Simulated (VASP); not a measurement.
Here is a VASP 6.6.1 calculation.

File INCAR:

```
SYSTEM = Pt4CS7
PREC     = Accurate       ! precision mode
ENCUT    = 520            ! plane-wave cutoff, eV
EDIFF    = 1E-6           ! SCF threshold, eV
ISMEAR   = -1             ! smearing method
SIGMA    = 0.05           ! smearing width, eV
LREAL    = .False.        ! projectors in reciprocal space
LASPH    = .True.         ! aspherical terms in the spheres
NELM     = 120            ! most SCF steps
ALGO     = Normal         ! electronic algorithm
ISIF     = 2              ! what is computed and relaxed
LWAVE    = .False.        ! write WAVECAR
LCHARG   = .False.        ! write CHGCAR
GGA      = PS             ! functional
NBANDS   = 55             ! bands
GGA_COMPAT= .False.      
NELMDL   = -8
```

File KPOINTS:

```
Automatic mesh
0
Gamma
  2 2 1
  0 0 0
```

File POSCAR:

```
Pt4CS7
1.0
    7.0717620000      0.0000000000      0.0000000000
   -3.5358800000      6.1243260000      0.0000000000
    0.0000000000      0.0000000000     18.0000000000
Pt C S
4 1 7
Direct
    0.9805410000      0.9916150000      0.5004360000
    0.0109370000      0.4855390000      0.4941690000
    0.4953980000      0.9903610000      0.4963650000
    0.5076980000      0.5211530000      0.5024950000
    0.1811260000      0.3208390000      0.5735940000
    0.1520840000      0.8271980000      0.5729400000
    0.6660050000      0.3431280000      0.5721940000
    0.6500650000      0.8436520000      0.5567720000
    0.3178480000      0.1389210000      0.4353570000
    0.3335430000      0.6629790000      0.4424720000
    0.8678740000      0.1908760000      0.4337950000
    0.8451340000      0.6710490000      0.4295280000
```

Potentials or basis: VASP PAW PBE potentials, release 64 (Pt, C, S).

The run is started by

```sh
$ cat potpaw_PBE.64/Pt/POTCAR potpaw_PBE.64/C/POTCAR potpaw_PBE.64/S/POTCAR > POTCAR
$ mpirun -np 1 vasp_std > vasp.out
```

Q: Estimate the band gap on the k mesh.

A: 0.05 eV (least direct gap 0.10 eV).

Q: Predict the largest force.

A: 5.247 eV/Å.

Forces on the atoms (eV/Å):
```
Pt   2.083  1.302  1.284
Pt  -1.522  2.087  4.567
Pt  -2.102  3.153  0.833
Pt   0.330 -3.811  0.505
C    0.148  0.039 -3.225
S    0.438 -0.253 -0.750
S    0.714 -0.464 -1.004
S    1.968 -0.198  3.183
S   -0.830  1.777 -0.335
S    0.472 -0.126 -2.966
S   -1.160 -3.164 -2.090
S   -0.539 -0.341 -0.002
```

Caveat: the k points lie up to 0.51 Å⁻¹ apart; the PAW data sets were made with another functional, which shifts forces and pressure a little; spin-orbit coupling is left out, which moves the levels of the heavy elements.

Cost: the PBEsol single point behind this (12 atoms in its input) took 4.6 min of wall time on one MPI rank of Intel Xeon 6975P-C (Granite Rapids). The host was shared with other jobs.
